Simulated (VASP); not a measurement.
# IrSe in VASP: settings compared

IrSe is run at these levels: r2SCAN, PBE; tasks: single point.

Everything below comes from runs of VASP 6.6.1. Logs are shortened: lines on timing, memory, paths and dates and some standing lists are left out, and cuts for length are marked.

**1. The cell of the first run**

Symmetry: F-43m, No. 216, cubic system. Conventional cell: a = 5.564 Å, b = 5.564 Å, c = 5.564 Å, α = 90.00°, β = 90.00°, γ = 90.00°. Within 3.2 Å of Ir (site symmetry -43m) lie 4 Se at 2.41 Å. Se (site symmetry -43m) has 4 Ir at 2.41 Å within 3.2 Å.

**2. Single point, r2SCAN**

POSCAR

```
IrSe
1.0
    0.0000000000      2.7820649878      2.7820649878
    2.7820649878      0.0000000000      2.7820649878
    2.7820649878      2.7820649878      0.0000000000
Ir Se
1 1
Direct
    0.0000000000      0.0000000000      0.0000000000
    0.2500000000      0.2500000000      0.2500000000
```

INCAR.step1

```
  PREC = Accurate
  ENCUT = 520
  ISMEAR = 0
  SIGMA = 0.05
  LREAL = F
  LASPH = T
  NELM = 60
  NBANDS = 14
  GGA = PE
  ALGO = Normal
  EDIFF = 1E-4
  LWAVE = T
  LCHARG = F
```

INCAR.step2

```
  PREC = Accurate
  ENCUT = 520
  EDIFF = 1E-7
  ISMEAR = 0
  SIGMA = 0.05
  LREAL = F
  LASPH = T
  NELM = 60
  ALGO = Normal
  ISIF = 2
  LWAVE = F
  LCHARG = F
  METAGGA = R2SCAN
  LMIXTAU = T
  NBANDS = 14
  ISTART = 1
```

KPOINTS

```
Automatic mesh
0
Gamma
  10 10 10
```

Potentials or basis: VASP PAW PBE potentials, release 64 (Ir, Se).

The run is started by

```bash
cat potpaw_PBE.64/Ir/POTCAR potpaw_PBE.64/Se/POTCAR > POTCAR
cp INCAR.step1 INCAR
mpirun -np 1 vasp_std > vasp.out
cp INCAR.step2 INCAR
mpirun -np 1 vasp_std > vasp.out
```

OUTCAR:

```text
PREC = Accurate
   ENCUT = 520
   EDIFF = 1E-7
   ISMEAR = 0
   LREAL = F
   LASPH = T
   NELM = 60
   ISIF = 2
   METAGGA = R2SCAN
   ISTART = 1

 ion  position               nearest neighbor table
   1  0.000  0.000  0.000-   2 2.41   2 2.41   2 2.41   2 2.41
   2  0.250  0.250  0.250-   1 2.41   1 2.41   1 2.41   1 2.41

  LATTYP: Found a face centered cubic cell.
 ALAT       =     5.5641299756

  Lattice vectors:

 A1 = (   0.0000000000,   2.7820649878,   2.7820649878)
 A2 = (   2.7820649878,   0.0000000000,   2.7820649878)
 A3 = (   2.7820649878,   2.7820649878,   0.0000000000)

Analysis of symmetry for initial positions (statically):
=====================================================================
 Subroutine PRICEL returns:
 Original cell was already a primitive cell.

 Routine SETGRP: Setting up the symmetry group for a
 face centered cubic supercell.

 Subroutine GETGRP returns: Found 24 space group operations
 (whereof 24 operations were pure point group operations)
 out of a pool of 48 trial point group operations.

The static configuration has the point symmetry T_d .

Analysis of symmetry for dynamics (positions and initial velocities):
=====================================================================
 Subroutine PRICEL returns:
 Original cell was already a primitive cell.

 Routine SETGRP: Setting up the symmetry group for a
 face centered cubic supercell.

 Subroutine GETGRP returns: Found 24 space group operations
 (whereof 24 operations were pure point group operations)
 out of a pool of 48 trial point group operations.

The dynamic configuration has the point symmetry T_d .

 Subroutine INISYM returns: Found 24 space group operations
 (whereof 24 operations are pure point group operations),
 and found     1 'primitive' translations

----------------------------------------------------------------------------------------

                                     Primitive cell

  volume of cell :      43.0657

  direct lattice vectors                    reciprocal lattice vectors
     0.000000000  2.782064988  2.782064988    -0.179722617  0.179722617  0.179722617
     2.782064988  0.000000000  2.782064988     0.179722617 -0.179722617  0.179722617
     2.782064988  2.782064988  0.000000000     0.179722617  0.179722617 -0.179722617

  length of vectors
     3.934434037  3.934434037  3.934434037     0.311288704  0.311288704  0.311288704

  position of ions in fractional coordinates (direct lattice)
     0.000000000  0.000000000  0.000000000
     0.250000000  0.250000000  0.250000000

  ion indices of the primitive-cell ions
   primitive index   ion index
                 1           1
                 2           2

----------------------------------------------------------------------------------------

 KPOINTS: Automatic mesh

Automatic generation of k-mesh.
 Grid dimensions read from file:
 generate k-points for:   10   10   10

 Generating k-lattice:

  Cartesian coordinates                     Fractional coordinates (reciprocal lattice)
    -0.017972262  0.017972262  0.017972262     0.100000000  0.000000000  0.000000000
     0.017972262 -0.017972262  0.017972262     0.000000000  0.100000000  0.000000000
     0.017972262  0.017972262 -0.017972262     0.000000000  0.000000000  0.100000000

  Length of vectors
     0.031128870  0.031128870  0.031128870

  Shift w.r.t. Gamma in fractional coordinates (k-lattice)
     0.000000000  0.000000000  0.000000000

 Subroutine IBZKPT returns following result:
 ===========================================

 Found     47 irreducible k-points:

 Following reciprocal coordinates:
            Coordinates               Weight
  0.000000  0.000000  0.000000      1.000000
  0.100000  0.000000  0.000000      8.000000
  0.200000  0.000000  0.000000      8.000000
  0.300000  0.000000  0.000000      8.000000
  0.400000  0.000000  0.000000      8.000000
  0.500000  0.000000  0.000000      4.000000
[... 16 lines left out ...]
  0.300000  0.300000  0.000000      6.000000
  0.400000  0.300000  0.000000     24.000000
 [... further k-points ...]
   k-points           NKPTS =     47   k-points in BZ     NKDIM =     47   number of bands    NBANDS=     14
   number of dos      NEDOS =    301   number of ions     NIONS =      2
   total plane-waves  NPLWV =  27000
   dimension x,y,z NGX =    30 NGY =   30 NGZ =   30
   dimension x,y,z NGXF=    60 NGYF=   60 NGZF=   60
   ions per type =               1   1
   NGX,Y,Z   is equivalent  to a cutoff of  12.68, 12.68, 12.68 a.u.
   NGXF,Y,Z  is equivalent  to a cutoff of  25.35, 25.35, 25.35 a.u.
 SYSTEM =  unknown system
   PREC   = accura    normal or accurate (medium, high low for compatibility)
   ISTART =      1    job   : 0-new  1-cont  2-samecut
   ICHARG =      0    charge: 1-file 2-atom 10-const
   ISPIN  =      1    spin polarized calculation?
   LNONCOLLINEAR =      F non collinear calculations
   LSORBIT =      F    spin-orbit coupling
   LASPH  =      T    aspherical Exc in radial PAW
   ENCUT  =  520.0 eV  38.22 Ry    6.18 a.u.   7.32  7.32  7.32*2*pi/ulx,y,z
   NELM   =     60;   NELMIN=  2; NELMDL=  0     # of ELM steps
   EDIFF  = 0.1E-06   stopping-criterion for ELM
   LREAL  =      F    real-space projection
   EDIFFG = 0.1E-05   stopping-criterion for IOM
   NSW    =      0    number of steps for IOM
   IBRION =     -1    ionic relax: 0-MD 1-quasi-New 2-CG
   NFREE  =      0    steps in history (QN), initial steepest desc. (CG)
   ISIF   =      2    stress and relaxation
   ISYM   =      2    0-nonsym 1-usesym 2-fastsym
   POTIM  = 0.5000    time-step for ionic-motion
   TEBEG  =    0.0;   TEEND  =   0.0 temperature during run
   PSTRESS=    0.0 pullay stress
   NELECT =      15.0000    total number of electrons
   NUPDOWN=      -1.0000    fix difference up-down
   EMIN   =  10.00;   EMAX   =-10.00  energy-range for DOS
   EFERMI =   0.00;   METHOD = LEGACY
   ISMEAR =     0;   SIGMA  =   0.05  broadening in eV -4-tet -1-fermi 0-gaus
   EFERMI_NEDOS =   21; number of points for ismear=-14 and -15
   IALGO  =     38    algorithm
   IMIX   =      4    mixing-type and parameters
     AMIX     =   0.40;   BMIX     =  1.00
     AMIX_MAG =   1.60;   BMIX_MAG =  1.00
  volume/ion in A,a.u.               =      21.53       145.31
  Fermi-wavevector in a.u.,A,eV,Ry     =   1.151847  2.176674 18.051538  1.326751
  Thomas-Fermi vector in A             =   2.288502
   LORBIT       =      0    0 simple, 1 ext, 2 COOP (PROOUT), +10 PAW based schemes
   METAGGA = R2SCAN    functional components
   LHFCALC =     F    Hartree Fock is set to
   AEXX    =    0.0000 exact exchange contribution
   IVDW    =     0    specifies the selected vdW correction
   LEPSILON=     F    determine dielectric tensor
   LRPA    =     F    only Hartree local field effects (RPA)
 non-spin polarized calculation
 Gauss-broadening in eV      SIGMA  =   0.05
  energy-cutoff  :      520.00
  volume of cell :       43.07
 maximum number of plane-waves:      1211
 NGX is ok and might be reduce to    30
   NGX = 15   NGY = 15   NGZ = 15

 number of electron      14.9999998 magnetization

 Free energy of the ion-electron system (eV)
  ---------------------------------------------------
  ext. energy  EPLUGINS =         0.00000000
  ---------------------------------------------------
  free energy    TOTEN  =       -66.17821213 eV

  energy without entropy =      -66.17621944  energy(sigma->0) =      -66.17721578

 E-fermi :   5.2062     XC(G=0): -11.1805

 val. band max:        5.1918542376   @ k =  -0.4000   0.4000   0.1000
 cond. band min:       5.2831116495   @ k =   0.3000   0.3000   0.0000
 fundamental gap:      0.0912574119
 Fermi energy:         5.2062444376

 k-point     1 :       0.0000    0.0000    0.0000
  band No.  band energies     occupation
      1     -10.9546      2.00000
      2      -0.9748      2.00000
      3      -0.9748      2.00000
      4      -0.9748      2.00000
      5       2.5922      2.00000
      6       2.5922      2.00000
      7       6.3256      0.00000
      8       8.4217      0.00000
      9       8.4217      0.00000
     10       8.4217      0.00000
     11      12.3087      0.00000
     12      12.3087      0.00000
     13      12.3087      0.00000
     14      17.0988      0.00000

 k-point     2 :       0.1000    0.0000    0.0000
  band No.  band energies     occupation
      1     -10.8815      2.00000
      2      -1.0915      2.00000
      3      -0.9298      2.00000
      4      -0.9298      2.00000
      5       2.5717      2.00000
      6       2.5717      2.00000
      7       6.4515      0.00000
      8       8.0518      0.00000
      9       8.2519      0.00000
     10       8.2519      0.00000
     11      12.0206      0.00000
     12      12.4999      0.00000
     13      12.4999      0.00000
     14      17.6257      0.00000

 k-point     3 :       0.2000    0.0000    0.0000
  band No.  band energies     occupation
      1     -10.6845      2.00000
      2      -1.3453      2.00000
      3      -0.8168      2.00000
      4      -0.8168      2.00000
      5       2.5531      2.00000
      6       2.5531      2.00000
      7       5.9395      0.00000
      8       7.7815      0.00000
      9       7.7815      0.00000
     10       7.9284      0.00000
     11      11.8323      0.00000
     12      12.9672      0.00000
     13      12.9672      0.00000
     14      17.4375      0.00000

 k-point     4 :       0.3000    0.0000    0.0000
  band No.  band energies     occupation
      1     -10.4282      2.00000
      2      -1.5673      2.00000
      3      -0.6914      2.00000
      4      -0.6914      2.00000
      5       2.6172      2.00000
      6       2.6172      2.00000
      7       4.6397      2.00000
      8       7.1354      0.00000
      9       7.1354      0.00000
     10       8.3280      0.00000
     11      12.3453      0.00000
     12      13.4464      0.00000
     13      13.4464      0.00000
     14      17.0853      0.00000

 k-point     5 :       0.4000    0.0000    0.0000
  band No.  band energies     occupation
      1     -10.2095      2.00000
      2      -1.6701      2.00000
      3      -0.6062      2.00000
      4      -0.6062      2.00000
      5       2.7701      2.00000
      6       2.7701      2.00000
      7       3.5637      2.00000
      8       6.5351      0.00000
      9       6.5351      0.00000
     10       8.4885      0.00000
     11      13.4533      0.00000
[... 276 lines left out ...]
 k-point    22 :      -0.2000    0.2000    0.0000
  band No.  band energies     occupation
      1     -10.3394      2.00000
      2      -1.5374      2.00000
      3      -0.7426      2.00000
      4      -0.6124      2.00000
      5       2.3716      2.00000
      6       2.8268      2.00000
      7       4.6726      2.00000
      8       5.5912      0.00000
      9       7.4042      0.00000
     10       9.5126      0.00000
     11      11.9862      0.00000
     12      12.9281      0.00000
     13      13.5260      0.00000
     14      17.1556      0.00000

 k-point    23 :       0.3000    0.3000    0.0000
  band No.  band energies     occupation
      1     -10.2480      2.00000
      2      -1.9576      2.00000
      3      -0.3159      2.00000
      4      -0.3159      2.00000
      5       2.0167      2.00000
      6       2.9735      2.00000
      7       5.2831      0.02970
      8       5.5755      0.00000
      9       5.5755      0.00000
     10       9.6034      0.00000
     11      10.9303      0.00000
     12      15.1998      0.00000
     13      15.2553      0.00000
     14      15.2553      0.00000

 k-point    24 :       0.4000    0.3000    0.0000
  band No.  band energies     occupation
      1     -10.0730      2.00000
      2      -2.0349      2.00000
      3      -0.2068      2.00000
      4      -0.1477      2.00000
      5       2.0950      2.00000
      6       3.0433      2.00000
      7       4.0807      2.00000
      8       5.1154      1.98978
      9       5.3399      0.00016
     10      10.2036      0.00000
     11      11.1869      0.00000
     12      14.5625      0.00000
     13      15.7034      0.00000
     14      16.7897      0.00000

 [... further k-points ...]

------------------------ aborting loop because EDIFF is reached ----------------------------------------

  FORCE on cell =-STRESS in cart. coord.  units (eV):
  Direction    XX          YY          ZZ          XY          YZ          ZX
  --------------------------------------------------------------------------------------
  -------------------------------------------------------------------------------------
  Total       -0.7831942     -0.7831942     -0.7831942     -0.0000000     -0.0000000     -0.0000000
  in kB      -29.1372284    -29.1372284    -29.1372284     -0.0000000     -0.0000000     -0.0000000
  external PRESSURE =     -29.1372284 kB  Pullay stress =       0.0000000 kB

 VOLUME and BASIS-vectors are now :
 -----------------------------------------------------------------------------
  energy-cutoff  :      520.00
  volume of cell :       43.07
      direct lattice vectors                 reciprocal lattice vectors
     0.000000000  2.782064988  2.782064988    -0.179722617  0.179722617  0.179722617
     2.782064988  0.000000000  2.782064988     0.179722617 -0.179722617  0.179722617
     2.782064988  2.782064988  0.000000000     0.179722617  0.179722617 -0.179722617

 POSITION                                       TOTAL-FORCE (eV/Angst)
 -----------------------------------------------------------------------------------
      0.00000      0.00000      0.00000        -0.000000     -0.000000     -0.000000
      1.39103      1.39103      1.39103         0.000000      0.000000      0.000000
 -----------------------------------------------------------------------------------
    total drift:                                0.000000      0.000000      0.000000

  FREE ENERGIE OF THE ION-ELECTRON SYSTEM (eV)
  ---------------------------------------------------
  free  energy   TOTEN  =       -66.1782121277 eV

  energy  without entropy=      -66.1762194400  energy(sigma->0) =      -66.17721578
```

It took 71 s on 1 thread of Intel Xeon 6975P-C (Granite Rapids), shared host; peak memory 0.19 GiB.

Results:

```yaml
Free_energy: -66.1782 eV
Pressure: -2.9 GPa
```

Caveat: the PAW data sets were made with another functional, which shifts forces and pressure a little; spin-orbit coupling is left out, which moves the levels of the heavy elements.

**3. Single point, PBE (atom 1 (Ir) moved 0.05 Å along x)**

INCAR

```
SYSTEM = IrSe
PREC = Accurate
ENCUT = 520
EDIFF = 1E-7
ISMEAR = 0
SIGMA = 0.05
LREAL = .FALSE.
LASPH = .TRUE.
NELM = 60
ALGO = Normal
ISIF = 2
LWAVE = .FALSE.
LCHARG = .FALSE.
GGA = PE
NBANDS = 14
```

KPOINTS

```
Automatic mesh
0
G
  10 10 10
  0 0 0
```

POSCAR, as its differences from that of step 2:

```diff
@@ -8,3 +8,3 @@
 Direct
-    0.0000000000      0.0000000000      0.0000000000
+   -0.0089861308      0.0089861308      0.0089861308
     0.2500000000      0.2500000000      0.2500000000
```

Potentials or basis: VASP PAW PBE potentials, release 64 (Ir, Se).

The run is started by

```bash
cat potpaw_PBE.64/Ir/POTCAR potpaw_PBE.64/Se/POTCAR > POTCAR
mpirun -np 1 vasp_std > vasp.out
```

Wall time 57 s (1 thread of Intel Xeon 6975P-C (Granite Rapids), shared host); peak memory 0.26 GiB.

The run converged. Its results:

```yaml
Free_energy: -11.7625 eV
Pressure: 0.6 GPa
Largest_force: 0.589 eV/Å
```

Forces on the atoms (eV/Å):
```
Ir  -0.589  0.000  0.000
Se   0.589  0.000  0.000
```

Stress tensor (GPa, compression positive):
```
0.27 0.00 0.00
0.00 0.70 2.44
0.00 2.44 0.70
```

Levels at points of the mesh, in eV from the Fermi level:
| k point | band 4 | band 5 | band 6 | band 7 | band 8 | band 9 | band 10 | band 11 |
| --- | --- | --- | --- | --- | --- | --- | --- | --- |
| (0.00, 0.00, 0.00) | -5.78 | -2.45 | -2.44 | 0.75 | 2.91 | 3.09 | 3.22 | 6.73 |
| (0.50, 0.00, 0.00) | -5.41 | -2.28 | -2.18 | -2.10 | 0.83 | 0.98 | 3.04 | 8.10 |
| (0.00, 0.50, 0.00) | -5.57 | -2.24 | -2.15 | -1.92 | 1.06 | 1.20 | 2.94 | 8.07 |
| (0.50, 0.50, 0.00) | -4.69 | -2.76 | -2.08 | -1.88 | -0.98 | -0.97 | 5.00 | 5.78 |
| (0.00, 0.50, 0.50) | -4.55 | -2.76 | -2.09 | -1.88 | -1.08 | -0.87 | 5.01 | 5.78 |

Caveat: the cell differs from its parent crystal (atom 1 (Ir) moved 0.05 Å along x); spin-orbit coupling is left out, which moves the levels of the heavy elements.

(Continued in part 2 of 2.)
